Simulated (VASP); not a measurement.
# Zn2SnN (R3m) in VASP: single point with PBE

Aim: the single point of Zn2SnN with PBE.

Everything below comes from runs of VASP 6.6.1. Logs are shortened: lines on timing, memory, paths and dates and some standing lists are left out, and cuts for length are marked.

### 1 The cell of the first run

Symmetry: R3m, No. 160, trigonal system. Conventional cell: a = 3.268 Å, b = 3.268 Å, c = 20.320 Å, α = 90.00°, β = 90.00°, γ = 120.00°. Zn (site symmetry 3m) has 3 N at 2.29 Å and 3 Zn at 2.67 Å within 3.0 Å. Within 3.5 Å of Zn (site symmetry 3m) lie 9 Zn at 2.67 to 3.27 Å and 3 Sn at 2.95 Å. Sn (site symmetry 3m) has 3 N at 2.30 Å and 3 Zn at 2.95 Å within 3.0 Å. N (site symmetry 3m) has 3 Zn at 2.29 Å and 3 Sn at 2.30 Å within 3.0 Å.

The cell was generated, and may not be a known phase.

### 2 Single point, PBE

INCAR reads:

```
  PREC = Accurate
  ENCUT = 600
  EDIFF = 1E-6
  ISMEAR = 0
  SIGMA = 0.2
  LREAL = F
  LASPH = T
  NELM = 120
  ALGO = Normal
  ISIF = 2
  LWAVE = F
  LCHARG = T
  GGA = PE
  LELF = T
  LVHAR = T
  NBANDS = 30
  GGA_COMPAT = F
```

KPOINTS reads:

```
Automatic mesh
0
Gamma
  6 6 6
```

POSCAR reads:

```
Zn2SnN
1.0
    1.6338436321      0.9433000630      6.7732003465
   -1.6338436321      0.9433000630      6.7732003465
    0.0000000000     -1.8866001195      6.7732003474
Zn Sn N
2 1 1
Direct
    0.8423971526      0.8423971526      0.8423971526
    0.6017198760      0.6017198760      0.6017198760
    0.3802887068      0.3802887068      0.3802887068
    0.1115023746      0.1115023746      0.1115023746
```

Potentials or basis: VASP PAW PBE potentials, release 64 (Zn, Sn_d, N).

Launch:

```sh
cat potpaw_PBE.64/Zn/POTCAR potpaw_PBE.64/Sn_d/POTCAR potpaw_PBE.64/N/POTCAR > POTCAR
mpirun -np 1 vasp_std > vasp.out
```

OUTCAR:

```text
PREC = Accurate
   ENCUT = 600
   EDIFF = 1E-6
   ISMEAR = 0
   LREAL = F
   LASPH = T
   NELM = 120
   ISIF = 2
   GGA = PE

 ion  position               nearest neighbor table
   1  0.842  0.842  0.842-   4 2.29   4 2.29   4 2.29   2 2.67   2 2.67   2 2.67   3 3.23   3 3.23
                             3 3.23
   2  0.602  0.602  0.602-   1 2.67   1 2.67   1 2.67   3 2.95   3 2.95   3 2.95
   3  0.380  0.380  0.380-   4 2.30   4 2.30   4 2.30   2 2.95   2 2.95   2 2.95   1 3.23   1 3.23
                             1 3.23
   4  0.112  0.112  0.112-   1 2.29   1 2.29   1 2.29   3 2.30   3 2.30   3 2.30

  LATTYP: Found a trigonal (rhomboedric) cell.
 ALAT       =     7.0310385404
 COS(alpha) =     0.8920029188

  Lattice vectors:

 A1 = (   1.6338436321,   0.9433000630,   6.7732003465)
 A2 = (  -1.6338436321,   0.9433000630,   6.7732003465)
 A3 = (   0.0000000000,  -1.8866001195,   6.7732003474)

Analysis of symmetry for initial positions (statically):
=====================================================================
 Subroutine PRICEL returns:
 Original cell was already a primitive cell.

 Routine SETGRP: Setting up the symmetry group for a
 trigonal (rhombohedral) supercell.

 Subroutine GETGRP returns: Found  6 space group operations
 (whereof  6 operations were pure point group operations)
 out of a pool of 12 trial point group operations.

The static configuration has the point symmetry C_3v.

Analysis of symmetry for dynamics (positions and initial velocities):
=====================================================================
 Subroutine PRICEL returns:
 Original cell was already a primitive cell.

 Routine SETGRP: Setting up the symmetry group for a
 trigonal (rhombohedral) supercell.

 Subroutine GETGRP returns: Found  6 space group operations
 (whereof  6 operations were pure point group operations)
 out of a pool of 12 trial point group operations.

The dynamic configuration has the point symmetry C_3v.

 Subroutine INISYM returns: Found  6 space group operations
 (whereof  6 operations are pure point group operations),
 and found     1 'primitive' translations

----------------------------------------------------------------------------------------

                                     Primitive cell

  volume of cell :      62.6333

  direct lattice vectors                    reciprocal lattice vectors
     1.633843632  0.943300063  6.773200347     0.306026838  0.176684677  0.049213565
    -1.633843632  0.943300063  6.773200347    -0.306026838  0.176684677  0.049213565
     0.000000000 -1.886600119  6.773200347     0.000000000 -0.353369354  0.049213565

  length of vectors
     7.031038540  7.031038540  7.031038540     0.356779870  0.356779870  0.356779870

  position of ions in fractional coordinates (direct lattice)
     0.842397153  0.842397153  0.842397153
     0.601719876  0.601719876  0.601719876
     0.380288707  0.380288707  0.380288707
     0.111502375  0.111502375  0.111502375

  ion indices of the primitive-cell ions
   primitive index   ion index
                 1           1
                 2           2
                 3           3
                 4           4

----------------------------------------------------------------------------------------

 KPOINTS: Automatic mesh

Automatic generation of k-mesh.
 Grid dimensions read from file:
 generate k-points for:    6    6    6

 Generating k-lattice:

  Cartesian coordinates                     Fractional coordinates (reciprocal lattice)
     0.051004473  0.029447446  0.008202261     0.166666667 -0.000000000  0.000000000
    -0.051004473  0.029447446  0.008202261    -0.000000000  0.166666667  0.000000000
     0.000000000 -0.058894892  0.008202261     0.000000000  0.000000000  0.166666667

  Length of vectors
     0.059463312  0.059463312  0.059463312

  Shift w.r.t. Gamma in fractional coordinates (k-lattice)
     0.000000000  0.000000000  0.000000000

 Subroutine IBZKPT returns following result:
 ===========================================

 Found     32 irreducible k-points:

 Following reciprocal coordinates:
            Coordinates               Weight
  0.000000  0.000000  0.000000      1.000000
  0.166667 -0.000000  0.000000      6.000000
  0.333333  0.000000  0.000000      6.000000
  0.500000  0.000000  0.000000      3.000000
  0.166667  0.166667  0.000000      6.000000
  0.333333  0.166667  0.000000     12.000000
[... 16 lines left out ...]
  0.500000  0.500000  0.166667      6.000000
 -0.333333  0.500000  0.166667     12.000000
 [... further k-points ...]
   k-points           NKPTS =     32   k-points in BZ     NKDIM =     32   number of bands    NBANDS=     30
   number of dos      NEDOS =    301   number of ions     NIONS =      4
   total plane-waves  NPLWV = 175616
   dimension x,y,z NGX =    56 NGY =   56 NGZ =   56
   dimension x,y,z NGXF=   112 NGYF=  112 NGZF=  112
   ions per type =               2   1   1
   NGX,Y,Z   is equivalent  to a cutoff of  13.24, 13.24, 13.24 a.u.
   NGXF,Y,Z  is equivalent  to a cutoff of  26.48, 26.48, 26.48 a.u.
 SYSTEM =  unknown system
   PREC   = accura    normal or accurate (medium, high low for compatibility)
   ISTART =      0    job   : 0-new  1-cont  2-samecut
   ICHARG =      2    charge: 1-file 2-atom 10-const
   ISPIN  =      1    spin polarized calculation?
   LNONCOLLINEAR =      F non collinear calculations
   LSORBIT =      F    spin-orbit coupling
   LASPH  =      T    aspherical Exc in radial PAW
   ENCUT  =  600.0 eV  44.10 Ry    6.64 a.u.  14.04 14.04 14.04*2*pi/ulx,y,z
   NELM   =    120;   NELMIN=  2; NELMDL= -5     # of ELM steps
   EDIFF  = 0.1E-05   stopping-criterion for ELM
   LREAL  =      F    real-space projection
   EDIFFG = 0.1E-04   stopping-criterion for IOM
   NSW    =      0    number of steps for IOM
   IBRION =     -1    ionic relax: 0-MD 1-quasi-New 2-CG
   NFREE  =      0    steps in history (QN), initial steepest desc. (CG)
   ISIF   =      2    stress and relaxation
   ISYM   =      2    0-nonsym 1-usesym 2-fastsym
   POTIM  = 0.5000    time-step for ionic-motion
   TEBEG  =    0.0;   TEEND  =   0.0 temperature during run
   PSTRESS=    0.0 pullay stress
   NELECT =      43.0000    total number of electrons
   NUPDOWN=      -1.0000    fix difference up-down
   EMIN   =  10.00;   EMAX   =-10.00  energy-range for DOS
   EFERMI =   0.00;   METHOD = LEGACY
   ISMEAR =     0;   SIGMA  =   0.20  broadening in eV -4-tet -1-fermi 0-gaus
   EFERMI_NEDOS =   21; number of points for ismear=-14 and -15
   IALGO  =     38    algorithm
   IMIX   =      4    mixing-type and parameters
     AMIX     =   0.40;   BMIX     =  1.00
     AMIX_MAG =   1.60;   BMIX_MAG =  1.00
  volume/ion in A,a.u.               =      15.66       105.67
  Fermi-wavevector in a.u.,A,eV,Ry     =   1.444206  2.729154 28.378092  2.085731
  Thomas-Fermi vector in A             =   2.562527
   LORBIT       =      0    0 simple, 1 ext, 2 COOP (PROOUT), +10 PAW based schemes
   GGA     = PE    functional components
   LHFCALC =     F    Hartree Fock is set to
   AEXX    =    0.0000 exact exchange contribution
   IVDW    =     0    specifies the selected vdW correction
   LEPSILON=     F    determine dielectric tensor
   LRPA    =     F    only Hartree local field effects (RPA)
 non-spin polarized calculation
 Gauss-broadening in eV      SIGMA  =   0.20
  energy-cutoff  :      600.00
  volume of cell :       62.63
 maximum number of plane-waves:      2121
   NGX = 27   NGY = 27   NGZ = 27

 number of electron      42.9999992 magnetization

 Free energy of the ion-electron system (eV)
  ---------------------------------------------------
  ext. energy  EPLUGINS =         0.00000000
  ---------------------------------------------------
  free energy    TOTEN  =       -13.25186009 eV

  energy without entropy =      -13.22739935  energy(sigma->0) =      -13.23962972

 E-fermi :   5.7827     XC(G=0): -11.2518

 val. band max:        5.7764198344   @ k =   0.1667   0.1667   0.1667
 cond. band min:       5.8088385805   @ k =   0.5000   0.5000   0.1667
 fundamental gap:      0.0324187461
 Fermi energy:         5.7827435528

 k-point     1 :       0.0000    0.0000    0.0000
  band No.  band energies     occupation
      1     -16.0916      2.00000
      2     -16.0916      2.00000
      3     -16.0593      2.00000
      4     -15.9348      2.00000
      5     -15.9348      2.00000
      6     -10.2813      2.00000
[... 22 lines left out ...]
     29      16.7357      0.00000
     30      17.7368      0.00000

 k-point     2 :       0.1667   -0.0000    0.0000
  band No.  band energies     occupation
      1     -16.1166      2.00000
      2     -16.0428      2.00000
      3     -16.0233      2.00000
      4     -15.9749      2.00000
      5     -15.9421      2.00000
      6      -9.9239      2.00000
[... 22 lines left out ...]
     29      14.8176      0.00000
     30      15.8047      0.00000

 k-point     3 :       0.3333    0.0000    0.0000
  band No.  band energies     occupation
      1     -16.1775      2.00000
      2     -16.0485      2.00000
      3     -15.9632      2.00000
      4     -15.9449      2.00000
      5     -15.9369      2.00000
      6      -9.0506      2.00000
[... 22 lines left out ...]
     29      13.9082      0.00000
     30      15.1447      0.00000

 k-point     4 :       0.5000    0.0000    0.0000
  band No.  band energies     occupation
      1     -16.2114      2.00000
      2     -16.0784      2.00000
      3     -15.9674      2.00000
      4     -15.9082      2.00000
      5     -15.8894      2.00000
      6      -8.4779      2.00000
[... 616 lines left out ...]
     29      14.6651      0.00000
     30      15.1888      0.00000

 k-point    23 :       0.5000    0.5000    0.1667
  band No.  band energies     occupation
      1     -16.1775      2.00000
      2     -16.0485      2.00000
      3     -15.9632      2.00000
      4     -15.9448      2.00000
      5     -15.9369      2.00000
      6      -9.0457      2.00000
[... 22 lines left out ...]
     29      13.6747      0.00000
     30      14.8583      0.00000

 k-point    24 :      -0.3333    0.5000    0.1667
  band No.  band energies     occupation
      1     -16.1618      2.00000
      2     -16.0536      2.00000
      3     -15.9889      2.00000
      4     -15.9517      2.00000
      5     -15.9023      2.00000
      6      -8.5061      2.00000
[... 22 lines left out ...]
     29      14.3346      0.00000
     30      15.8748      0.00000

 [... further k-points ...]

------------------------ aborting loop because EDIFF is reached ----------------------------------------

  FORCE on cell =-STRESS in cart. coord.  units (eV):
  Direction    XX          YY          ZZ          XY          YZ          ZX
  --------------------------------------------------------------------------------------
  -------------------------------------------------------------------------------------
  Total        0.0104791      0.0104791      0.2035032      0.0000000      0.0000000     -0.0000000
  in kB        0.2680582      0.2680582      5.2056672      0.0000000      0.0000000     -0.0000000
  external PRESSURE =       1.9139278 kB  Pullay stress =       0.0000000 kB

 VOLUME and BASIS-vectors are now :
 -----------------------------------------------------------------------------
  energy-cutoff  :      600.00
  volume of cell :       62.63
      direct lattice vectors                 reciprocal lattice vectors
     1.633843632  0.943300063  6.773200347     0.306026838  0.176684677  0.049213565
    -1.633843632  0.943300063  6.773200347    -0.306026838  0.176684677  0.049213565
     0.000000000 -1.886600119  6.773200347     0.000000000 -0.353369354  0.049213565

 POSITION                                       TOTAL-FORCE (eV/Angst)
 -----------------------------------------------------------------------------------
      0.00000      0.00000     17.11717         0.000000      0.000000      0.018160
      0.00000      0.00000     12.22671         0.000000     -0.000000     -0.000380
      0.00000      0.00000      7.72731         0.000000     -0.000000     -0.025805
      0.00000      0.00000      2.26568         0.000000      0.000000      0.008025
 -----------------------------------------------------------------------------------
    total drift:                               -0.000000      0.000000      0.001353

  FREE ENERGIE OF THE ION-ELECTRON SYSTEM (eV)
  ---------------------------------------------------
  free  energy   TOTEN  =       -13.2518600859 eV

  energy  without entropy=      -13.2273993460  energy(sigma->0) =      -13.23962972
```

Wall time 3.5 min (1 thread of Intel Xeon 8481C, shared host); peak memory 0.45 GiB.

Results:

| Item | Value |
| --- | --- |
| Free energy | -13.2519 eV |
| Pressure | 0.2 GPa |
| Largest force | 0.026 eV/Å |
| Band gap on the k mesh | zero (an odd number of electrons rules out a gap without spin polarisation) |

Forces in eV/Å, atoms in the order of the input:
```
Zn   0.000  0.000  0.018
Zn   0.000  0.000  0.000
Sn   0.000  0.000 -0.026
N    0.000  0.000  0.008
```

Caveat: the k points lie up to 0.37 Å⁻¹ apart, too coarse for converged energies and pressures of a metal; spin-orbit coupling is left out, which moves the levels of the heavy elements.

The gap in the log of VASP goes by the Fermi energy; the results here count the filled bands.